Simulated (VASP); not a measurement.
Here is a VASP 6.6.1 calculation.

File INCAR:

```
  ALGO = Normal
  EDIFF = 1E-6
  ENCUT = 500
  GGA_COMPAT = False
  ISIF = 2
  ISMEAR = 0
  LASPH = True
  LCHARG = False
  LREAL = False
  LWAVE = False
  NBANDS = 12
  NELM = 120
  PREC = Accurate
  SIGMA = 0.02
```

The input KPOINTS:

```
k-points
0
Gamma
  14 14 8
```

POSCAR

```
Sb
1.0
    3.3545324186      0.0000000000      0.0000000000
   -1.6772662093      2.9051102923      0.0000000000
    0.0000000000      0.0000000000      5.4701606500
Sb
2
Direct
    0.6666666667      0.3333333333      0.7682809987
    0.3333333333      0.6666666667      0.2500000000
```

Potentials or basis: VASP PAW LDA potentials, release 64 (Sb).

The run is started by

```console
$ cat potpaw_LDA.64/Sb/POTCAR > POTCAR
$ mpirun -np 1 vasp_std > vasp.out
```

(1) Estimate the largest force.

(2) What does it give for the band gap on the k mesh?

(3) Estimate the pressure.

Results:

(1) 0.065 eV/Å.

(2) zero (bands 5 and 6 overlap by 6.97 eV).

(3) -2.2 GPa.

Caveat: spin-orbit coupling is left out, which moves the levels of the heavy elements.

Timing: the LDA single point behind this (2 atoms in its input) took 37 s (wall time) on one MPI rank of Intel Xeon 8481C. The host was shared, so the time is rough.
